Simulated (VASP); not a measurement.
Write the native input for VASP 6.6.1 that does the following.

```yaml
Task: relaxation of cell and atoms
Functional: PBE
Potentials_or_basis: VASP PAW PBE potentials, release 64 (Nb_sv, Sn_d, Se)
Cutoff: 500 eV
k_mesh: 3 × 3 × 3
Occupations: gaussian, width 0.15 eV
Spin: no spin polarisation
Dipole_correction: no
Further_INCAR_settings: ALGO = Normal; EDIFF = 1e-07; IBRION = 2; EDIFFG = -0.08; NSW = 36; ISIF = 3
```

The structure of NbSnSe4 lies in POSCAR:

```
NbSnSe4
1.0
    0.0000000000      4.1428011400      4.1428011400
    4.1428011400      0.0000000000      4.1428011400
    4.1428011400      4.1428011400      0.0000000000
Nb Sn Se
1 1 4
Direct
    0.5000000000      0.5000000000      0.5000000000
    0.7500000000      0.7500000000      0.7500000000
    0.1261584400      0.6215246900      0.1261584400
    0.1261584400      0.1261584400      0.6215246900
    0.1261584400      0.1261584400      0.1261584400
    0.6215246900      0.1261584400      0.1261584400
```

The cell was built from a structure type or drawn by symmetry, and may not be a known phase.

One way to write it, as run:

INCAR

```
PREC = Accurate
ENCUT = 500
EDIFF = 1E-7
ISMEAR = 0
SIGMA = 0.15
LREAL = False
LASPH = True
NELM = 120
ALGO = Normal
ISIF = 3
LWAVE = False
LCHARG = False
GGA = PE
IBRION = 2
NSW = 36
EDIFFG = -0.08
GGA_COMPAT = False
NELMIN = 4
```

KPOINTS

```
Automatic mesh
0
Gamma
  3 3 3
```

Potentials or basis: VASP PAW PBE potentials, release 64 (Nb_sv, Sn_d, Se).

Launch:

```console
$ cat potpaw_PBE.64/Nb_sv/POTCAR potpaw_PBE.64/Sn_d/POTCAR potpaw_PBE.64/Se/POTCAR > POTCAR
$ mpirun -np 1 vasp_std > vasp.out
```

It gave:

- Relaxed volume: 21.45 Å³/atom
- Relaxed cell: a = 5.667 Å, b = 5.667 Å, c = 5.667 Å, α = 60.00°, β = 60.00°, γ = 60.00°
- Space group after relaxing (to 0.1 Å): F-43m (No. 216)
- Energy gained by relaxing: 45.7 meV/atom
- Ionic steps: 5
- Pressure after relaxing: -0.1 GPa
- Largest force after relaxing: 0.037 eV/Å
- Band gap on the k mesh: zero (an odd number of electrons rules out a gap without spin polarisation)

Caveat: the k points lie up to 0.45 Å⁻¹ apart in the final cell, too coarse for converged energies and pressures of a metal; spin-orbit coupling is left out, which moves the levels of the heavy elements; the relaxation stopped at a loose force limit of 0.08 eV/Å, so its end isn't a converged minimum.

Run time: 2.3 min on 1 thread of Intel(R) Xeon(R) Platinum 8488C (Sapphire Rapids), on a shared host, peak memory 0.34 GiB.
